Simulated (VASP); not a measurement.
# I: single point with r2SCAN

Crystal: I.

```
I
1.0
     3.90977   -2.34543    0.00000
     3.90977    2.34543    0.00000
     0.00000    0.00000    9.96174
I
4
Direct
  0.84527 0.15473 0.88001
  0.34527 0.65473 0.61999
  0.15473 0.84527 0.11999
  0.65473 0.34527 0.38001
```

```json
{
 "Program": "VASP 6.6.1",
 "Task": "single point",
 "Functional": "r2SCAN",
 "Potentials or basis": "VASP PAW PBE potentials, release 64 (I)",
 "Cutoff": "520 eV",
 "k mesh": "6 × 6 × 2",
 "Occupations": "gaussian, width 0.01 eV",
 "Spin": "no spin polarisation"
}
```

```
Pressure               : -0.7 GPa
Largest force          : 0.171 eV/Å
Band gap on the k mesh : 1.17 eV (least direct gap 1.24 eV)
```

Forces in eV/Å, atoms in the order of the input:
```
I    0.000 -0.110  0.131
I    0.000 -0.110 -0.131
I    0.000  0.110 -0.131
I    0.000  0.110  0.131
```

Stress tensor (GPa, compression positive):
```
-0.12  0.00  0.00
 0.00 -0.71  0.00
 0.00  0.00 -1.31
```

Levels at points of the mesh, in eV from the valence-band top:
```
           k point  band 11  band 12  band 13  band 14  band 15  band 16  band 17  band 18
(0.00, 0.00, 0.00)    -1.15    -0.55    -0.37     0.00     1.24     2.11     5.63     5.75
(0.50, 0.00, 0.00)    -1.35    -1.35    -0.61    -0.61     2.20     2.20     5.93     5.93
(0.50, 0.50, 0.00)    -1.68    -1.34    -0.68    -0.32     1.17     1.89     5.64     6.58
(0.00, 0.00, 0.50)    -0.92    -0.92    -0.16    -0.16     1.55     1.55     6.03     6.03
(0.50, 0.00, 0.50)    -0.77    -0.77    -0.05    -0.05     1.56     1.56     6.29     6.29
(0.50, 0.50, 0.50)    -1.11    -1.11    -0.94    -0.94     1.42     1.42     6.55     6.55
```

Wall time 5.1 min on 1 thread of Intel Xeon 8259CL (shared host), peak memory 0.38 GiB.

Caveat: the PAW data sets were made with another functional, which shifts forces and pressure a little; spin-orbit coupling is left out, which moves the levels of the heavy elements. r2SCAN opens gaps a little over a GGA but as a rule still falls short of measured ones.
